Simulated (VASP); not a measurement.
# H4CS in VASP: a series of runs

Runs on H4CS. Level: PBE+D3(BJ). Tasks: single point.

Everything below comes from runs of VASP 6.6.1. Logs are shortened: lines on timing, memory, paths and dates and some standing lists are left out, and cuts for length are marked.

### Step 1. The cell of the first run

The cell holds a disordered packing, 36 atoms: a = 5.567 Å, b = 5.738 Å, c = 5.588 Å, α = 92.34°, β = 91.09°, γ = 87.78°.

### Step 2. Single point, PBE+D3(BJ)

File INCAR:

```
SYSTEM = H4CS
ALGO = Normal ; EDIFF = 1E-6
ENCUT = 520 ; GGA = PE
ISIF = 2 ; ISMEAR = -1
IVDW = 12 ; LASPH = .TRUE.
LCHARG = .FALSE. ; LREAL = Auto
LWAVE = .FALSE. ; NBANDS = 66
NELM = 60 ; PREC = Accurate
SIGMA = 0.02
```

File KPOINTS:

```
k-points
0
G
  1 1 1
  0 0 0
```

File POSCAR:

```
H4CS
1.0
    5.5656650000      0.1090530000     -0.0518900000
    0.1090530000      5.7362380000     -0.1150620000
   -0.0518900000     -0.1150620000      5.5866920000
C H S
6 24 6
Direct
    0.0669388068      0.7378754141      0.3435440643
    0.1194773918      0.9780195850      0.4013703586
    0.8040642011      0.3190355359      0.1029825446
    0.8001685472      0.5003338482     -0.0417617153
    0.3133108385      0.3301441794      0.4237113392
    0.2558354227      0.4703576102      0.2310303821
    0.0192509430      0.6606704212      0.4854960666
   -0.0623850022      0.7870022446      0.2044889703
    0.0368085924      1.0855571079      0.5347379755
    0.0597218560      1.0584934901      0.2336429760
    0.7466591155      0.1699429812      0.0074638303
    0.9762716981      0.2933017814      0.1808953542
    0.6286131603      0.5719573130     -0.1517840451
    0.9391712082      0.6343005342      0.0131951935
    0.1394641920      0.2882864336      0.3979470518
    0.3088744252      0.3156303665      0.6284836456
    0.1575243286      0.3671049890      0.0936893911
    0.3698091256      0.5281706559      0.1220331759
    0.7636313917      0.8785848231      0.9120990668
    0.5474347145      1.0656318546      0.5867909167
    0.8737179738      0.6739935005      0.8175478916
    0.7381820551      0.3977674798      0.7699318646
    0.4485005514      0.8005537221      0.9540683478
    0.1072999789      0.6484579691      0.8674508397
    0.7412316159      0.2837289422      0.2830671403
    0.6999810132      0.6365966965      0.1808172178
    0.1046817585      0.2160669837      0.7937242711
    0.3345246718     -0.0290505791      0.6356562824
    0.5331930664      0.7506757462      0.4189136686
    0.3516215905      1.0983835214      0.2175755973
    0.7721046990      0.9646450122      0.6990466804
    0.9721669123      0.4262980528      0.6715058657
    0.3406890961      0.6338989718      0.7860852255
    0.7127126455      0.5327288419      0.4300540472
    0.1842208741      0.0146034226      0.8730818739
    0.5568072983      0.9152982461      0.2084970457
```

Potentials or basis: VASP PAW PBE potentials, release 64 (C, H, S).

Run with:

```bash
cat potpaw_PBE.64/C/POTCAR potpaw_PBE.64/H/POTCAR potpaw_PBE.64/S/POTCAR > POTCAR
mpirun -np 1 vasp_gam > vasp.out
```

OUTCAR:

```text
SYSTEM = H4CS
   EDIFF = 1E-6
   ENCUT = 520
   GGA = PE
   ISIF = 2
   ISMEAR = -1
   IVDW = 12
   LASPH = .TRUE.
   LREAL = Auto
   NELM = 60
   PREC = Accurate
 IVDW          = 12

 ion  position               nearest neighbor table
   1  0.067  0.738  0.344-   7 0.97   8 1.09   2 1.44   6 1.92  34 2.40
   2  0.119  0.978  0.401-   9 1.05  10 1.10   1 1.44
   3  0.804  0.319  0.103-  11 1.05  12 1.05  25 1.10   4 1.34  34 2.22
   4  0.800  0.500  0.958-  14 1.14  13 1.19  22 1.23   3 1.34  21 1.37  32 1.91
   5  0.313  0.330  0.424-  15 1.01  16 1.15   6 1.40  32 2.41
   6  0.256  0.470  0.231-  18 0.96  17 1.10   5 1.40   1 1.92
   7  0.019  0.661  0.485-   1 0.97  32 1.76
   8  0.938  0.787  0.204-   1 1.09
   9  0.037  0.086  0.535-   2 1.05
  10  0.060  0.058  0.234-   2 1.10
  11  0.747  0.170  0.007-   3 1.05
  12  0.976  0.293  0.181-   3 1.05
  13  0.629  0.572  0.848-   4 1.19  33 1.66
  14  0.939  0.634  0.013-   4 1.14
  15  0.139  0.288  0.398-   5 1.01
  16  0.309  0.316  0.628-   5 1.15
  17  0.158  0.367  0.094-   6 1.10
  18  0.370  0.528  0.122-   6 0.96
  19  0.764  0.879  0.912-  31 1.31
  20  0.547  0.066  0.587-  31 1.50
  21  0.874  0.674  0.818-   4 1.37  32 1.69
  22  0.738  0.398  0.770-   4 1.23  32 1.44
  23  0.449  0.801  0.954-  33 1.45  36 1.66
  24  0.107  0.648  0.867-  33 1.38  32 1.82
  25  0.741  0.284  0.283-   3 1.10  34 1.62
  26  0.700  0.637  0.181-  34 1.54  36 1.76
  27  0.105  0.216  0.794-  35 1.31  32 1.56
  28  0.335  0.971  0.636-  35 1.59
  29  0.533  0.751  0.419-  36 1.55  34 1.57
  30  0.352  0.098  0.218-  36 1.52
  31  0.772  0.965  0.699-  19 1.31  20 1.50  35 2.50
  32  0.972  0.426  0.672-  22 1.44  27 1.56  21 1.69   7 1.76  24 1.82   4 1.91  34 2.05   5 2.41
                            33 2.47
  33  0.341  0.634  0.786-  24 1.38  23 1.45  13 1.66  35 2.36  32 2.47
  34  0.713  0.533  0.430-  26 1.54  29 1.57  25 1.62  32 2.05   3 2.22   1 2.40  36 2.67
  35  0.184  0.015  0.873-  27 1.31  28 1.59  33 2.36  31 2.50
  36  0.557  0.915  0.208-  30 1.52  29 1.55  23 1.66  26 1.76  34 2.67

  LATTYP: Found a triclinic cell.
 ALAT       =     5.5881176919
 B/A-ratio  =     1.3980629273
 C/A-ratio  =     1.0268982360
 COS(alpha) =     0.0015618577
 COS(beta)  =     0.0408051029
 COS(gamma) =     0.7017325790

  Lattice vectors:

 A1 = (   0.0518900000,   0.1150620000,  -5.5866920000)
 A2 = (  -5.5137750000,   0.0060090000,  -5.5348020000)
 A3 = (   0.1090530000,   5.7362380000,  -0.1150620000)

Analysis of symmetry for initial positions (statically):
=====================================================================
 Subroutine PRICEL returns:
 Original cell was already a primitive cell.

 Routine SETGRP: Setting up the symmetry group for a
 triclinic supercell.

 Subroutine GETGRP returns: Found  1 space group operations
 (whereof  1 operations were pure point group operations)
 out of a pool of  2 trial point group operations.

The static configuration has the point symmetry C_1 .

Analysis of symmetry for dynamics (positions and initial velocities):
=====================================================================
 Subroutine PRICEL returns:
 Original cell was already a primitive cell.

 Routine SETGRP: Setting up the symmetry group for a
 triclinic supercell.

 Subroutine GETGRP returns: Found  1 space group operations
 (whereof  1 operations were pure point group operations)
 out of a pool of  2 trial point group operations.

The dynamic configuration has the point symmetry C_1 .

 Subroutine INISYM returns: Found  1 space group operations
 (whereof  1 operations are pure point group operations),
 and found     1 'primitive' translations

----------------------------------------------------------------------------------------

                                     Primitive cell

  volume of cell :     178.2063

  direct lattice vectors                    reciprocal lattice vectors
     5.565665000  0.109053000 -0.051890000     0.179754295 -0.003385261  0.001599862
     0.109053000  5.736238000 -0.115062000    -0.003385261  0.174466088  0.003561814
    -0.051890000 -0.115062000  5.586692000     0.001599862  0.003561814  0.179085020

  length of vectors
     5.566975123  5.738428201  5.588117692     0.179793287  0.174535275  0.179127581

  position of ions in fractional coordinates (direct lattice)
     0.066938807  0.737875414  0.343544064
     0.119477392  0.978019585  0.401370359
     0.804064201  0.319035536  0.102982545
     0.800168547  0.500333848  0.958238285
     0.313310839  0.330144179  0.423711339
     0.255835423  0.470357610  0.231030382
[... 28 lines left out ...]
     0.184220874  0.014603423  0.873081874
     0.556807298  0.915298246  0.208497046

  ion indices of the primitive-cell ions
   primitive index   ion index
                 1           1
                 2           2
                 3           3
                 4           4
                 5           5
                 6           6
[... 28 lines left out ...]
                35          35
                36          36

----------------------------------------------------------------------------------------

 KPOINTS: k-points

Automatic generation of k-mesh.
 Grid dimensions read from file:
 generate k-points for:    1    1    1

 Generating k-lattice:

  Cartesian coordinates                     Fractional coordinates (reciprocal lattice)
     0.179754295 -0.003385261  0.001599862     1.000000000  0.000000000 -0.000000000
    -0.003385261  0.174466088  0.003561814     0.000000000  1.000000000 -0.000000000
     0.001599862  0.003561814  0.179085020    -0.000000000 -0.000000000  1.000000000

  Length of vectors
     0.179793287  0.174535275  0.179127581

  Shift w.r.t. Gamma in fractional coordinates (k-lattice)
     0.000000000  0.000000000  0.000000000

 Subroutine IBZKPT returns following result:
 ===========================================

 Found      1 irreducible k-points:

 Following reciprocal coordinates:
            Coordinates               Weight
  0.000000  0.000000  0.000000      1.000000
   k-points           NKPTS =      1   k-points in BZ     NKDIM =      1   number of bands    NBANDS=     66
   number of dos      NEDOS =    301   number of ions     NIONS =     36
   total plane-waves  NPLWV =  84672
   dimension x,y,z NGX =    42 NGY =   48 NGZ =   42
   dimension x,y,z NGXF=    84 NGYF=   96 NGZF=   84
   ions per type =               6  24   6
   NGX,Y,Z   is equivalent  to a cutoff of  12.54, 13.91, 12.49 a.u.
   NGXF,Y,Z  is equivalent  to a cutoff of  25.08, 27.81, 24.99 a.u.
 SYSTEM =  H4CS
   PREC   = accura    normal or accurate (medium, high low for compatibility)
   ISTART =      0    job   : 0-new  1-cont  2-samecut
   ICHARG =      2    charge: 1-file 2-atom 10-const
   ISPIN  =      1    spin polarized calculation?
   LNONCOLLINEAR =      F non collinear calculations
   LSORBIT =      F    spin-orbit coupling
   LASPH  =      T    aspherical Exc in radial PAW
   ENCUT  =  520.0 eV  38.22 Ry    6.18 a.u.  10.35 10.67 10.39*2*pi/ulx,y,z
   NELM   =     60;   NELMIN=  2; NELMDL= -5     # of ELM steps
   EDIFF  = 0.1E-05   stopping-criterion for ELM
   LREAL  =      T    real-space projection
   EDIFFG = 0.1E-04   stopping-criterion for IOM
   NSW    =      0    number of steps for IOM
   IBRION =     -1    ionic relax: 0-MD 1-quasi-New 2-CG
   NFREE  =      0    steps in history (QN), initial steepest desc. (CG)
   ISIF   =      2    stress and relaxation
   ISYM   =      2    0-nonsym 1-usesym 2-fastsym
   POTIM  = 0.5000    time-step for ionic-motion
   TEBEG  =    0.0;   TEEND  =   0.0 temperature during run
   PSTRESS=    0.0 pullay stress
   NELECT =      84.0000    total number of electrons
   NUPDOWN=      -1.0000    fix difference up-down
   EMIN   =  10.00;   EMAX   =-10.00  energy-range for DOS
   EFERMI =   0.00;   METHOD = LEGACY
   ISMEAR =    -1;   SIGMA  =   0.02  broadening in eV -4-tet -1-fermi 0-gaus
   EFERMI_NEDOS =   21; number of points for ismear=-14 and -15
   IALGO  =     38    algorithm
   IMIX   =      4    mixing-type and parameters
     AMIX     =   0.40;   BMIX     =  1.00
     AMIX_MAG =   1.60;   BMIX_MAG =  1.00
  volume/ion in A,a.u.               =       4.95        33.41
  Fermi-wavevector in a.u.,A,eV,Ry     =   1.274071  2.407645 22.085742  1.623256
  Thomas-Fermi vector in A             =   2.406859
   LORBIT       =      0    0 simple, 1 ext, 2 COOP (PROOUT), +10 PAW based schemes
   GGA     = PE    functional components
   LHFCALC =     F    Hartree Fock is set to
   AEXX    =    0.0000 exact exchange contribution
   IVDW    =    12    specifies the selected vdW correction
   LEPSILON=     F    determine dielectric tensor
   LRPA    =     F    only Hartree local field effects (RPA)
 non-spin polarized calculation
  energy-cutoff  :      520.00
  volume of cell :      178.21
 maximum number of plane-waves:      2402
 NGX is ok and might be reduce to    42
   NGX = 21   NGY = 21   NGZ = 21

 number of electron      83.9999995 magnetization

 Free energy of the ion-electron system (eV)
  ---------------------------------------------------
  ext. energy  EPLUGINS =         0.00000000
  ---------------------------------------------------
  free energy    TOTEN  =      -115.83119377 eV

  energy without entropy =     -115.83119357  energy(sigma->0) =     -115.83119367

 E-fermi :   8.5154     XC(G=0): -11.5340

 val. band max:        8.2010685738   @ k =   0.0000   0.0000   0.0000
 cond. band min:       8.8297470047   @ k =   0.0000   0.0000   0.0000
 fundamental gap:      0.6286784309
 Fermi energy:         8.5154019214

 k-point     1 :       0.0000    0.0000    0.0000
  band No.  band energies     occupation
      1     -13.3176      2.00000
      2     -10.3806      2.00000
      3      -9.5289      2.00000
      4      -9.1385      2.00000
      5      -8.5683      2.00000
      6      -8.3532      2.00000
[... 46 lines left out ...]
     53      12.4493      0.00000
     54      12.8058      0.00000
 [bands above 54 left out]

------------------------ aborting loop because EDIFF is reached ----------------------------------------

 Edisp (eV)   -6.04039

 E8    (eV) :    -1.6906

  FORCE on cell =-STRESS in cart. coord.  units (eV):
  Direction    XX          YY          ZZ          XY          YZ          ZX
  --------------------------------------------------------------------------------------
  -------------------------------------------------------------------------------------
  Total      78.36065    81.84898    88.65274    10.43676    -2.25912    -8.74962
  in kB     704.50724   735.86930   797.03902    93.83245   -20.31078   -78.66413
  external pressure =      745.81 kB  Pullay stress =        0.00 kB

 VOLUME and BASIS-vectors are now :
 -----------------------------------------------------------------------------
  energy-cutoff  :      520.00
  volume of cell :      178.21
      direct lattice vectors                 reciprocal lattice vectors
     5.565665000  0.109053000 -0.051890000     0.179754295 -0.003385261  0.001599862
     0.109053000  5.736238000 -0.115062000    -0.003385261  0.174466088  0.003561814
    -0.051890000 -0.115062000  5.586692000     0.001599862  0.003561814  0.179085020

 POSITION                                       TOTAL-FORCE (eV/Angst)
 -----------------------------------------------------------------------------------
      0.43520      4.20040      1.83090         3.804662      2.186474     -3.434838
      0.75080      5.57700      2.12360        -0.383018     -0.797095     -4.322601
      4.50460      1.90590      0.49690         1.227742     -4.468797     -0.212396
      4.45831      2.84704      5.25429        -1.628011      2.693384      1.970892
      1.75780      1.87920      2.31290         0.157621     -1.150039      0.944277
      1.46320      2.69940      1.22330        -2.313094      2.017103      2.322150
[... 28 lines left out ...]
      0.98160      0.00340      4.86640         2.061052      0.906077      1.933857
      3.18800      5.28710      1.03060        -0.394399      0.744948      0.971091
 -----------------------------------------------------------------------------------
    total drift:                               -0.007865      0.005903     -0.005563

  FREE ENERGIE OF THE ION-ELECTRON SYSTEM (eV)
  ---------------------------------------------------
  free  energy   TOTEN  =      -121.8715831806 eV

  energy  without entropy=     -121.8715829809  energy(sigma->0) =     -121.87158308
```

Wall time 29 s (1 thread of AMD EPYC 7R13 (Zen 3), shared host); peak memory 0.26 GiB.

What came out:

```yaml
Free_energy: -121.8716 eV
Pressure: 74.6 GPa
Largest_force: 5.661 eV/Å
Band_gap_on_the_k_mesh: 0.63 eV
Dispersion_energy_per_atom: -0.168 eV
```

Forces in eV/Å, atoms in the order of the input:
```
C    3.805  2.186 -3.435
C   -0.383 -0.797 -4.323
C    1.228 -4.469 -0.212
C   -1.628  2.693  1.971
C    0.158 -1.150  0.944
C   -2.313  2.017  2.322
H   -0.624 -0.862  3.140
H    0.538 -0.746  0.058
H   -0.035 -0.591 -0.226
H    0.432 -0.525  1.602
H   -0.241 -0.543 -0.699
H   -0.117 -0.806 -0.615
H    1.510 -0.898  2.892
H   -1.330 -0.859  1.027
H   -2.887 -2.178  0.780
H    2.227  0.545 -1.664
H    0.497  0.794  0.594
H    4.592  2.287 -2.392
H   -0.833  0.493  1.034
H    0.222 -0.513  0.834
H    0.960  1.557 -2.960
H   -0.035 -1.476 -1.417
H    0.381  0.167  1.354
H    2.368  1.439 -0.531
H   -1.208  0.493 -0.461
H   -0.685 -0.821  1.414
H   -0.493  0.598  0.345
H   -1.530  0.687  1.237
H   -0.545  1.132 -0.485
H    1.719 -0.569  0.018
S   -1.633 -0.673 -1.459
S   -2.104 -0.029 -1.184
S   -0.559 -1.205 -2.661
S   -3.119  0.970  0.252
S    2.061  0.906  1.934
S   -0.394  0.745  0.971
```

Caveat: the k points lie up to 1.13 Å⁻¹ apart, too coarse for converged energies, forces and pressures; the atoms stand as in a frame of molecular dynamics.

### Step 3. Single point, PBE+D3(BJ)

This run uses another cell than the first one, of 5.57 Å³/atom.

File INCAR:

```
SYSTEM = H4CS
PREC = Accurate
ENCUT = 520
EDIFF = 1E-6
ISMEAR = -1
SIGMA = 0.02
LREAL = Auto
LASPH = .True.
NELM = 60
ALGO = Normal
ISIF = 2
LWAVE = .False.
LCHARG = .False.
GGA = PE
IVDW = 12
NBANDS = 66
```

File KPOINTS:

```
regular mesh
0
Gamma
  1 1 1
  0 0 0
```

File POSCAR:

```
H4CS
1.0
    5.7334530000      0.2399190000     -0.1376500000
    0.2399190000      6.1520930000     -0.0331970000
   -0.1376500000     -0.0331970000      5.6952780000
C H S
6 24 6
Direct
    0.1197749087      0.6909771650      0.2949681096
    0.1177588117      0.9467356699      0.2819069209
    0.6901269281      0.2856063661     -0.0767693436
    0.7797456101      0.5074194424     -0.0401425907
    0.2542700208      0.3072551168      0.3694991213
    0.2605751844      0.4863519296      0.2228887860
    0.0648431235      0.6936778176      0.4918379188
   -0.0863244721      0.6724923860      0.2688441488
    0.2149828137      0.9887870836      0.4665649594
   -0.0434231461      1.0166905584      0.3149932067
    0.8501917309      0.2005136890     -0.1609780340
    0.6382868511      0.1908795543      0.0616294435
    0.6499656848      0.6609568224     -0.0419629103
    0.8148616725      0.4791159190      0.1345449547
    0.0974413068      0.2441286588      0.3548583818
    0.3108573118      0.4408734564      0.5264054160
    0.1428363715      0.4349895562      0.0712523208
    0.4107605684      0.4765794578      0.1388803497
    1.0820895946      0.9747595453      0.6935936622
    0.3149093880      1.3273010324      0.7269372434
    0.9439386792      0.7320096629      0.8452675504
    0.5639407424     -0.0210105339      0.8477073387
    0.4632929889      0.7499594837      1.0294086935
    0.2390010299      0.9508112781      0.7687530923
    0.5620259116      0.2880623719     -0.1949815842
    0.7052229525      0.7517398887      0.4810703619
   -0.0027273851      0.2632688832      0.6838058322
    0.3161603447     -0.1873667798      0.5589366237
    0.3943100263      0.7776846678      0.4063881646
    0.3884561372      1.1609824923      0.3816691868
    0.7303338273      0.9015346533      0.6881944476
    1.0055953280      0.5358481276      0.7605789827
    0.3807562476      0.5337852578      0.7454651321
    0.7425634937      0.4144340686      0.4967925767
    0.2099145668      0.1451110823      1.0392314462
    0.5624089971      0.8670953626      0.2555626895
```

Potentials or basis: VASP PAW PBE potentials, release 64 (C, H, S).

Run with:

```bash
cat potpaw_PBE.64/C/POTCAR potpaw_PBE.64/H/POTCAR potpaw_PBE.64/S/POTCAR > POTCAR
mpirun -np 1 vasp_gam > vasp.out
```

It took 32 s on 1 thread of AMD EPYC 7R13 (Zen 3), shared host; peak memory 0.26 GiB.

It converged, with:

* Free energy: -134.9337 eV
* Pressure: 42.3 GPa
* Largest force: 5.425 eV/Å
* Dispersion energy per atom: -0.155 eV

Forces on the atoms (eV/Å):
```
C   -5.021  1.417  1.486
C    2.079 -0.722 -1.308
C    4.813  0.223  1.754
C   -2.032 -2.166 -0.319
C    2.195 -1.954  0.165
C   -3.465  3.394 -2.400
H    1.188 -0.036 -1.600
H    3.038  0.065 -1.311
H   -0.521 -0.564 -2.552
H   -3.087  0.872 -0.096
H   -0.824 -0.136  0.566
H    0.224 -0.074  1.642
H    1.764 -1.686 -0.566
H    1.822  0.729  1.837
H   -2.948  0.045  1.320
H   -0.527 -0.699 -1.000
H    0.100  1.318 -0.256
H    3.014  0.950 -1.073
H    0.659  0.159  1.239
H    0.589 -0.130  1.491
H    0.731  2.033 -0.075
H    0.280 -0.332 -1.119
H    0.061  1.145  2.023
H   -1.527 -0.135 -0.900
H   -2.079 -1.080 -2.966
H   -0.731 -0.735 -0.922
H   -0.273  1.132 -0.370
H    1.542 -0.452  0.571
H    0.751 -0.014  1.784
H    0.610  1.750  0.408
S   -0.710  3.846  1.362
S   -0.839 -4.207  1.048
S   -1.361  0.657 -0.102
S    0.351  0.165  0.055
S   -0.843 -4.105  2.865
S    0.977 -0.674 -2.682
```

Stress tensor (GPa, compression positive):
```
45.87  0.50  6.30
 0.50 40.65 -7.78
 6.30 -7.78 40.48
```

Levels at points of the mesh, in eV from the Fermi level:
| k point | band 39 | band 40 | band 41 | band 42 | band 43 | band 44 | band 45 | band 46 |
| --- | --- | --- | --- | --- | --- | --- | --- | --- |
| (0.00, 0.00, 0.00) | -1.85 | -1.07 | -0.62 | -0.03 | 0.03 | 0.62 | 1.16 | 2.02 |

Caveat: the k points lie up to 1.10 Å⁻¹ apart, too coarse for converged energies, forces and pressures; the atoms stand as in a frame of molecular dynamics.
